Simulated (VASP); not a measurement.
**MgS: vibrations by perturbation theory with PBE**

The system is MgS.

```
Mg S
1.0
     0.00000    2.61488    2.61488
     2.61488    0.00000    2.61488
     2.61488    2.61488    0.00000
Mg S
1 1
Direct
  0.00000 0.00000 0.00000
  0.50000 0.50000 0.50000
```

```json
{
  "Program": "VASP 6.6.1",
  "Task": "vibrations by perturbation theory",
  "Functional": "PBE",
  "Potentials or basis": "VASP PAW PBE potentials, release 64 (Mg, S)",
  "Cutoff": "600 eV",
  "k mesh": "8 × 8 × 8",
  "Occupations": "gaussian, width 0.01 eV",
  "Spin": "no spin polarisation",
  "Dipole correction": "no",
  "Further INCAR settings": "ALGO = Normal; EDIFF = 1e-08; IBRION = 8; NSW = 1"
}
```

| Item | Value |
| --- | --- |
| Electronic dielectric tensor (diagonal) | 5.41 |
| Born charges (mean of the diagonal) | Mg +2.34; S -2.34 e |
| Highest phonon frequency at Γ, LO-TO splitting left out | 224 cm⁻¹ |

Phonon frequencies in cm⁻¹ (negative: imaginary):
```csv
q point,frequencies
"(0.000, 0.000, 0.000)",0 0 0 224 224 224
```

Electronic dielectric tensor:
```
5.41 0.00 0.00
0.00 5.41 0.00
0.00 0.00 5.41
```

Born effective charge tensors (e):
atom 1, Mg
```
2.34 0.00 0.00
0.00 2.34 0.00
0.00 0.00 2.34
```
atom 2, S
```
-2.34  0.00  0.00
 0.00 -2.34  0.00
 0.00  0.00 -2.34
```

Wall time 3.1 min on 1 thread of Intel Xeon 8481C, on a shared host, peak memory 0.23 GiB.
